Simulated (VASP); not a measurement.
Wanted: the native input for a VASP 6.6.1 run.

- Task: single point
- Functional: PBE
- Potentials or basis: VASP PAW PBE potentials, release 64 (Au)
- Cutoff: 500 eV
- k mesh: 16 × 16 × 16
- Occupations: fermi-dirac, width 0.1 eV
- Spin: no spin polarisation
- Dipole correction: no
- Further INCAR settings: ALGO = Normal; EDIFF = 1e-06; NBANDS = 12

The structure of Au lies in POSCAR:

```
Au
1.0
    0.0000000000      2.0789359953      2.0789359953
    2.0789359953      0.0000000000      2.0789359953
    2.0789359953      2.0789359953      0.0000000000
Au
1
Direct
    0.0000000000      0.0000000000      0.0000000000
```

These files were run (other wordings do the same):

INCAR

```
SYSTEM = Au
PREC     = Accurate       ! precision mode
ENCUT    = 500            ! plane-wave cutoff, eV
EDIFF    = 1E-6           ! SCF threshold, eV
ISMEAR   = -1             ! smearing method
SIGMA    = 0.1            ! smearing width, eV
LREAL    = .False.        ! projectors in reciprocal space
LASPH    = .True.         ! aspherical terms in the spheres
NELM     = 120            ! most SCF steps
ALGO     = Normal         ! electronic algorithm
ISIF     = 2              ! what is computed and relaxed
LWAVE    = .False.        ! write WAVECAR
LCHARG   = .True.         ! write CHGCAR
GGA      = PE             ! functional
LELF     = .True.         ! ELF
LVHAR    = .True.       
NBANDS   = 12             ! bands
GGA_COMPAT= .False.
```

KPOINTS

```
regular mesh
0
Gamma
  16 16 16
  0 0 0
```

Potentials or basis: VASP PAW PBE potentials, release 64 (Au).

The run is started by

```sh
$ cat potpaw_PBE.64/Au/POTCAR > POTCAR
$ mpirun -np 1 vasp_std > vasp.out
```

It gave:

```yaml
Pressure: -0.2 GPa
Band_gap_on_the_k_mesh: zero (an odd number of electrons rules out a gap without spin polarisation)
```

Caveat: spin-orbit coupling is left out, which moves the levels of the heavy elements.

Wall time 20 s on 1 thread of Intel(R) Xeon(R) Platinum 8259CL CPU @ 2.50GHz (Skylake/Cascade Lake), with other jobs on the host, peak memory 0.16 GiB.
